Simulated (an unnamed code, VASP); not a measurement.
## SiGe4 in VASP and in the unnamed code

Contents of INCAR:

```
PREC     = Accurate       # precision mode
ENCUT    = 520            # plane-wave cutoff, eV
EDIFF    = 1E-7           # SCF threshold, eV
ISMEAR   = 0              # smearing method
SIGMA    = 0.1            # smearing width, eV
LREAL    = False          # projectors in reciprocal space
LASPH    = True           # aspherical terms in the spheres
NELM     = 80             # most SCF steps
ALGO     = Normal         # electronic algorithm
ISIF     = 2              # what is computed and relaxed
LWAVE    = False          # write WAVECAR
LCHARG   = False          # write CHGCAR
GGA      = PE             # functional
NBANDS   = 38             # bands
```

Contents of KPOINTS:

```
Automatic mesh
0
Gamma
  6 6 6
```

POSCAR

```
SiGe4
1.0
   -3.3170840500      3.3170840500      2.0979081600
    3.3170840500     -3.3170840500      2.0979081600
    3.3170840500      3.3170840500     -2.0979081600
Si Ge
1 4
Direct
    0.0000000000      0.0000000000      0.0000000000
    0.8000000000      0.6000000000      0.4000000000
    0.6000000000      0.2000000000      0.8000000000
    0.4000000000      0.8000000000      0.2000000000
    0.2000000000      0.4000000000      0.6000000000
```

Input for the unnamed code:

```yaml
crystal:
  lattice:
    - [-3.31708405, 3.31708405, 2.09790816]
    - [3.31708405, -3.31708405, 2.09790816]
    - [3.31708405, 3.31708405, -2.09790816]
  atoms:
    - { symbol: Si, position: [0.0, 0.0, 0.0] }
    - { symbol: Ge, position: [0.8, 0.6, 0.4] }
    - { symbol: Ge, position: [0.6, 0.2, 0.8] }
    - { symbol: Ge, position: [0.4, 0.8, 0.2] }
    - { symbol: Ge, position: [0.2, 0.4, 0.6] }
basis:
  ecutwfc: 420
kpoints:
  mp_grid: { grid: [6, 6, 6] }
hamiltonian:
  xc: pbe
scf:
  occupations: { method: gaussian, width: 0.1 }
  lower_state_search: "off"
output:
  forces: true
  stress: true
  eigenvalues: true
```

Alike in both runs: task single point; functional PBE; k mesh 6 × 6 × 6; occupations gaussian, width 0.1 eV; no spin polarisation.

```csv
,VASP,unnamed code
version,VASP 6.6.1,unnamed code
potentials or method,"VASP PAW PBE potentials, release 64 (Si, Ge_d)","scalar-relativistic, plane waves, PAW"
plane-wave cutoff (eV),520,420
valence electrons in the cell,60,60
```

The unnamed code gave:

- gap on the k mesh at the Fermi level (eV): none
- pressure (GPa): 1.4
- traceless stress, the component that is largest in VASP (GPa): 0.21
- rms of the force components (eV/Å): 0.088

Question: What did VASP give for the same quantities?

Answer: gap on the k mesh at the Fermi level (eV): none; pressure (GPa): 1.4; traceless stress, the component that is largest in VASP (GPa): 0.22; rms of the force components (eV/Å): 0.089.

Atom by atom the forces differ by 0.000 eV/Å (rms over components). A gap of «none» marks a metal or a gap that the smearing closes.

How long it took:

- unnamed code: 5.5 s of wall time on 1 thread of an Intel Xeon at 2.7 GHz, started by `dft run input.yaml --threads 1 --pin off --max-ram 2560MiB --backend cpu --events-out ev --progress --plain --runs-dir out`.

Each time is that of a single run on a shared host, so it is rough. A time includes anything else that the run computed. The unnamed code was a development build. These times show the scale of the cost.
